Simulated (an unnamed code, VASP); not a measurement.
One calculation of CoSi, two programs

```
CELL_PARAMETERS angstrom
4.43085 0.00000 0.00000
0.00000 4.43085 0.00000
0.00000 0.00000 4.43085
ATOMIC_POSITIONS crystal
Co 0.16066 0.16066 0.16066
Co 0.33934 0.83934 0.66066
Co 0.66066 0.33934 0.83934
Co 0.83934 0.66066 0.33934
Si 0.84448 0.84448 0.84448
Si 0.65552 0.15552 0.34448
Si 0.34448 0.65552 0.15552
Si 0.15552 0.34448 0.65552
```

Change from the starting cell: mode 4 (185.2 1/cm) frozen in, largest displacement +0.120 Å.

Alike in both runs: task single point; functional PBE; k mesh 10 × 10 × 10; occupations gaussian, width 0.15 eV; no spin polarisation.

|  | VASP | unnamed code |
| --- | --- | --- |
| version | VASP 6.6.1 | unnamed code |
| potentials or method | VASP PAW PBE potentials, release 64 (Co, Si) | scalar-relativistic, plane waves, PAW |
| plane-wave cutoff (eV) | 520 | 420 |
| valence electrons in the cell | 52 | 84 |

|  | VASP | unnamed code | unnamed code less VASP |
| --- | --- | --- | --- |
| gap on the k mesh at the Fermi level (eV) | none | none | - |
| pressure (GPa) | 0.1 | 0.1 | +0.08 |
| rms of the force components (eV/Å) | 0.438 | 0.434 | -0.0042 |

Atom by atom the forces differ by 0.004 eV/Å (rms over components). A gap of «none» marks a metal or a gap that the smearing closes. VASP's potentials hold 52 valence electrons a cell and the unnamed code's 84, so a difference there can come from the potentials and not from the codes.

How long it took:

|  | VASP | unnamed code |
| --- | --- | --- |
| wall time | not given | 11 s |
| run on | 1 core | 2 threads |
| processor | Intel Xeon 6975P-C (Granite Rapids) | Intel Xeon at 2.7 GHz |
| launch command | `mpirun -np 1 vasp_std > vasp.out` | `dft run input.yaml --threads 2 --pin off --max-ram 5120MiB --backend cpu --events-out ev --progress --plain --runs-dir out` |

Each time is that of a single run on a host shared with other jobs, which can slow it. A run may also have computed things that aren't shown. The unnamed code was a development build. These times show the scale of the cost.
